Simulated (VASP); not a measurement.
# TaGe4 (I4/m) in VASP: single point with PBE

Aim: the single point of TaGe4 with PBE.

Everything below comes from runs of VASP 6.6.1. Logs are shortened: lines on timing, memory, paths and dates and some standing lists are left out, and cuts for length are marked.

## 1. The cell of the first run

It takes space group I4/m (No. 87, tetragonal). The conventional cell has a = 6.740 Å, b = 6.740 Å, c = 3.815 Å, α = 90.00°, β = 90.00°, γ = 90.00°. Ta (site symmetry 4/m) has 12 Ge at 2.88 to 2.93 Å and 2 Ta at 3.82 Å within 3.9 Å. Within 3.6 Å of Ge (site symmetry m) lie 9 Ge at 2.70 to 3.14 Å and 3 Ta at 2.88 to 2.93 Å.

## 2. Single point, PBE

The input, INCAR:

```
SYSTEM = TaGe4
PREC = Accurate
ENCUT = 520
EDIFF = 1E-6
ISMEAR = 0
SIGMA = 0.1
LREAL = .FALSE.
LASPH = .TRUE.
NELM = 60
ALGO = Normal
ISIF = 2
LWAVE = .FALSE.
LCHARG = .FALSE.
GGA = PE
NBANDS = 42
```

The input, KPOINTS:

```
Automatic mesh
0
G
  12 12 12
  0 0 0
```

The input, POSCAR:

```
TaGe4
1.0
   -3.3701081453      3.3701081453      1.9076445693
    3.3701081453     -3.3701081453      1.9076445693
    3.3701081453      3.3701081453     -1.9076445693
Ta Ge
1 4
Direct
    0.5000000000      0.5000000000      0.0000000000
    0.3066103595      0.8803088573      0.1869192168
    0.1196911427      0.3066103595      0.4263015022
    0.8803088573      0.6933896405      0.5736984978
    0.6933896405      0.1196911427      0.8130807832
```

Potentials or basis: VASP PAW PBE potentials, release 64 (Ta_pv, Ge_d).

Launch:

```sh
$ cat potpaw_PBE.64/Ta_pv/POTCAR potpaw_PBE.64/Ge_d/POTCAR > POTCAR
$ mpirun -np 1 vasp_std > vasp.out
```

OUTCAR:

```text
SYSTEM = TaGe4
   PREC = Accurate
   ENCUT = 520
   EDIFF = 1E-6
   ISMEAR = 0
   LREAL = .FALSE.
   LASPH = .TRUE.
   NELM = 60
   ISIF = 2
   GGA = PE

 ion  position               nearest neighbor table
   1  0.500  0.500  0.000-   4 2.88   2 2.88   5 2.88   3 2.88   3 2.93   4 2.93   3 2.93   2 2.93
                             5 2.93   4 2.93   5 2.93   2 2.93
   2  0.307  0.880  0.187-   5 2.70   5 2.70   1 2.88   4 2.89   3 2.89   3 2.89   4 2.89   1 2.93
                             1 2.93
   3  0.120  0.307  0.426-   4 2.70   4 2.70   1 2.88   5 2.89   5 2.89   2 2.89   2 2.89   1 2.93
                             1 2.93
   4  0.880  0.693  0.574-   3 2.70   3 2.70   1 2.88   2 2.89   5 2.89   2 2.89   5 2.89   1 2.93
                             1 2.93
   5  0.693  0.120  0.813-   2 2.70   2 2.70   1 2.88   3 2.89   3 2.89   4 2.89   4 2.89   1 2.93
                             1 2.93

  LATTYP: Found a body centered tetragonal cell.
 ALAT       =     6.7402162906
 C/A-ratio  =     0.5660484729

  Lattice vectors:

 A1 = (  -3.3701081453,   3.3701081453,   1.9076445693)
 A2 = (   3.3701081453,  -3.3701081453,   1.9076445693)
 A3 = (   3.3701081453,   3.3701081453,  -1.9076445693)

Analysis of symmetry for initial positions (statically):
=====================================================================
 Subroutine PRICEL returns:
 Original cell was already a primitive cell.

 Routine SETGRP: Setting up the symmetry group for a
 body centered tetragonal supercell.

 Subroutine GETGRP returns: Found  8 space group operations
 (whereof  8 operations were pure point group operations)
 out of a pool of 16 trial point group operations.

The static configuration has the point symmetry C_4h.

Analysis of symmetry for dynamics (positions and initial velocities):
=====================================================================
 Subroutine PRICEL returns:
 Original cell was already a primitive cell.

 Routine SETGRP: Setting up the symmetry group for a
 body centered tetragonal supercell.

 Subroutine GETGRP returns: Found  8 space group operations
 (whereof  8 operations were pure point group operations)
 out of a pool of 16 trial point group operations.

The dynamic configuration has the point symmetry C_4h.

 Subroutine INISYM returns: Found  8 space group operations
 (whereof  8 operations are pure point group operations),
 and found     1 'primitive' translations

----------------------------------------------------------------------------------------

                                     Primitive cell

  volume of cell :      86.6653

  direct lattice vectors                    reciprocal lattice vectors
    -3.370108145  3.370108145  1.907644569     0.000000000  0.148363191  0.262103333
     3.370108145 -3.370108145  1.907644569     0.148363191  0.000000000  0.262103333
     3.370108145  3.370108145 -1.907644569     0.148363191  0.148363191  0.000000000

  length of vectors
     5.133650322  5.133650322  5.133650322     0.301180666  0.301180666  0.209817238

  position of ions in fractional coordinates (direct lattice)
     0.500000000  0.500000000  0.000000000
     0.306610359  0.880308857  0.186919217
     0.119691143  0.306610359  0.426301502
     0.880308857  0.693389641  0.573698498
     0.693389641  0.119691143  0.813080783

  ion indices of the primitive-cell ions
   primitive index   ion index
                 1           1
                 2           2
                 3           3
                 4           4
                 5           5

----------------------------------------------------------------------------------------

 KPOINTS: Automatic mesh

Automatic generation of k-mesh.
 Grid dimensions read from file:
 generate k-points for:   12   12   12

 Generating k-lattice:

  Cartesian coordinates                     Fractional coordinates (reciprocal lattice)
     0.000000000  0.012363599  0.021841944     0.083333333 -0.000000000  0.000000000
     0.012363599  0.000000000  0.021841944    -0.000000000  0.083333333  0.000000000
     0.012363599  0.012363599  0.000000000     0.000000000  0.000000000  0.083333333

  Length of vectors
     0.025098389  0.025098389  0.017484770

  Shift w.r.t. Gamma in fractional coordinates (k-lattice)
     0.000000000  0.000000000  0.000000000

 Subroutine IBZKPT returns following result:
 ===========================================

 Found    242 irreducible k-points:

 Following reciprocal coordinates:
            Coordinates               Weight
  0.000000  0.000000  0.000000      1.000000
  0.083333 -0.000000  0.000000      8.000000
  0.166667 -0.000000  0.000000      8.000000
  0.250000  0.000000  0.000000      8.000000
  0.333333 -0.000000  0.000000      8.000000
  0.416667  0.000000  0.000000      8.000000
[... 16 lines left out ...]
 -0.250000  0.083333 -0.000000      8.000000
 -0.083333  0.250000  0.000000      8.000000
 [... further k-points ...]
   k-points           NKPTS =    242   k-points in BZ     NKDIM =    242   number of bands    NBANDS=     42
   number of dos      NEDOS =    301   number of ions     NIONS =      5
   total plane-waves  NPLWV =  64000
   dimension x,y,z NGX =    40 NGY =   40 NGZ =   40
   dimension x,y,z NGXF=    80 NGYF=   80 NGZF=   80
   ions per type =               1   4
   NGX,Y,Z   is equivalent  to a cutoff of  12.95, 12.95, 12.95 a.u.
   NGXF,Y,Z  is equivalent  to a cutoff of  25.91, 25.91, 25.91 a.u.
 SYSTEM =  TaGe4
   PREC   = accura    normal or accurate (medium, high low for compatibility)
   ISTART =      0    job   : 0-new  1-cont  2-samecut
   ICHARG =      2    charge: 1-file 2-atom 10-const
   ISPIN  =      1    spin polarized calculation?
   LNONCOLLINEAR =      F non collinear calculations
   LSORBIT =      F    spin-orbit coupling
   LASPH  =      T    aspherical Exc in radial PAW
   ENCUT  =  520.0 eV  38.22 Ry    6.18 a.u.   9.55  9.55  9.55*2*pi/ulx,y,z
   NELM   =     60;   NELMIN=  2; NELMDL= -5     # of ELM steps
   EDIFF  = 0.1E-05   stopping-criterion for ELM
   LREAL  =      F    real-space projection
   EDIFFG = 0.1E-04   stopping-criterion for IOM
   NSW    =      0    number of steps for IOM
   IBRION =     -1    ionic relax: 0-MD 1-quasi-New 2-CG
   NFREE  =      0    steps in history (QN), initial steepest desc. (CG)
   ISIF   =      2    stress and relaxation
   ISYM   =      2    0-nonsym 1-usesym 2-fastsym
   POTIM  = 0.5000    time-step for ionic-motion
   TEBEG  =    0.0;   TEEND  =   0.0 temperature during run
   PSTRESS=    0.0 pullay stress
   NELECT =      67.0000    total number of electrons
   NUPDOWN=      -1.0000    fix difference up-down
   EMIN   =  10.00;   EMAX   =-10.00  energy-range for DOS
   EFERMI =   0.00;   METHOD = LEGACY
   ISMEAR =     0;   SIGMA  =   0.10  broadening in eV -4-tet -1-fermi 0-gaus
   EFERMI_NEDOS =   21; number of points for ismear=-14 and -15
   IALGO  =     38    algorithm
   IMIX   =      4    mixing-type and parameters
     AMIX     =   0.40;   BMIX     =  1.00
     AMIX_MAG =   1.60;   BMIX_MAG =  1.00
  volume/ion in A,a.u.               =      17.33       116.97
  Fermi-wavevector in a.u.,A,eV,Ry     =   1.502512  2.839337 30.715743  2.257543
  Thomas-Fermi vector in A             =   2.613743
   LORBIT       =      0    0 simple, 1 ext, 2 COOP (PROOUT), +10 PAW based schemes
   GGA     = PE    functional components
   LHFCALC =     F    Hartree Fock is set to
   AEXX    =    0.0000 exact exchange contribution
   IVDW    =     0    specifies the selected vdW correction
   LEPSILON=     F    determine dielectric tensor
   LRPA    =     F    only Hartree local field effects (RPA)
 non-spin polarized calculation
 Gauss-broadening in eV      SIGMA  =   0.10
  energy-cutoff  :      520.00
  volume of cell :       86.67
 maximum number of plane-waves:      2356
 NGX is ok and might be reduce to    40

 number of electron      66.9999981 magnetization

 Free energy of the ion-electron system (eV)
  ---------------------------------------------------
  ext. energy  EPLUGINS =         0.00000000
  ---------------------------------------------------
  free energy    TOTEN  =       -28.92000157 eV

  energy without entropy =      -28.90608778  energy(sigma->0) =      -28.91304468

 E-fermi :   7.6596     XC(G=0): -11.9611

 val. band max:        7.6480122617   @ k =  -0.4167   0.5000   0.4167
 cond. band min:       7.6613646021   @ k =  -0.4167   0.2500  -0.1667
 fundamental gap:      0.0133523403
 Fermi energy:         7.6596452661

 k-point     1 :       0.0000    0.0000    0.0000
  band No.  band energies     occupation
      1     -27.4937      2.00000
      2     -27.4371      2.00000
      3     -27.4371      2.00000
      4     -17.2059      2.00000
      5     -17.2059      2.00000
      6     -17.1665      2.00000
[... 34 lines left out ...]
     41      11.3025      0.00000
     42      11.6755      0.00000

 k-point     2 :       0.0833   -0.0000    0.0000
  band No.  band energies     occupation
      1     -27.4966      2.00000
      2     -27.4369      2.00000
      3     -27.4369      2.00000
      4     -17.2066      2.00000
      5     -17.2053      2.00000
      6     -17.1645      2.00000
[... 34 lines left out ...]
     41      11.6010      0.00000
     42      12.0323      0.00000

 k-point     3 :       0.1667   -0.0000    0.0000
  band No.  band energies     occupation
      1     -27.5045      2.00000
      2     -27.4363      2.00000
      3     -27.4363      2.00000
      4     -17.2065      2.00000
      5     -17.2026      2.00000
      6     -17.1605      2.00000
[... 897 lines left out ...]
      4     -17.2115      2.00000
      5     -17.2020      2.00000
      6     -17.1669      2.00000
[... 34 lines left out ...]
     41      12.1249      0.00000
     42      12.5513      0.00000

 k-point    24 :      -0.0833    0.2500    0.0000
  band No.  band energies     occupation
      1     -27.5044      2.00000
      2     -27.4367      2.00000
      3     -27.4362      2.00000
      4     -17.2106      2.00000
      5     -17.2034      2.00000
      6     -17.1631      2.00000
[... 34 lines left out ...]
     41      12.1495      0.00000
     42      12.8197      0.00000

 [... further k-points ...]

------------------------ aborting loop because EDIFF is reached ----------------------------------------

  FORCE on cell =-STRESS in cart. coord.  units (eV):
  Direction    XX          YY          ZZ          XY          YZ          ZX
  --------------------------------------------------------------------------------------
  -------------------------------------------------------------------------------------
  Total        0.0409954      0.0409954      0.0564880     -0.0000003      0.0000000      0.0000000
  in kB        0.7578801      0.7578801      1.0442915     -0.0000059      0.0000000      0.0000000
  external PRESSURE =       0.8533506 kB  Pullay stress =       0.0000000 kB

 VOLUME and BASIS-vectors are now :
 -----------------------------------------------------------------------------
  energy-cutoff  :      520.00
  volume of cell :       86.67
      direct lattice vectors                 reciprocal lattice vectors
    -3.370108145  3.370108145  1.907644569     0.000000000  0.148363191  0.262103333
     3.370108145 -3.370108145  1.907644569     0.148363191  0.000000000  0.262103333
     3.370108145  3.370108145 -1.907644569     0.148363191  0.148363191  0.000000000

 POSITION                                       TOTAL-FORCE (eV/Angst)
 -----------------------------------------------------------------------------------
      0.00000      0.00000      1.90764         0.000000     -0.000000      0.000000
      2.56336     -1.30349      1.90764         0.004278      0.000883      0.000000
      2.06662      0.80674      0.00000         0.000883     -0.004278     -0.000000
      1.30349      2.56336      1.90764        -0.000883      0.004278     -0.000000
      0.80674      4.67360      0.00000        -0.004278     -0.000883     -0.000000
 -----------------------------------------------------------------------------------
    total drift:                                0.000000      0.000000     -0.000000

  FREE ENERGIE OF THE ION-ELECTRON SYSTEM (eV)
  ---------------------------------------------------
  free  energy   TOTEN  =       -28.9200015721 eV

  energy  without entropy=      -28.9060877816  energy(sigma->0) =      -28.91304468
```

It took 16 min on 1 thread of Intel Xeon 8259CL, shared host; peak memory 0.76 GiB.

What came out:

* Free energy: -28.9200 eV
* Pressure: 0.1 GPa
* Largest force: 0.004 eV/Å
* Band gap on the k mesh: zero (an odd number of electrons rules out a gap without spin polarisation)

Forces on the atoms (eV/Å):
```
Ta   0.000  0.000  0.000
Ge   0.004  0.001  0.000
Ge   0.001 -0.004  0.000
Ge  -0.001  0.004  0.000
Ge  -0.004 -0.001  0.000
```

Caveat: spin-orbit coupling is left out, which moves the levels of the heavy elements; an odd number of electrons without spin polarisation forces a metal; a magnetic or distorted state may lie lower.
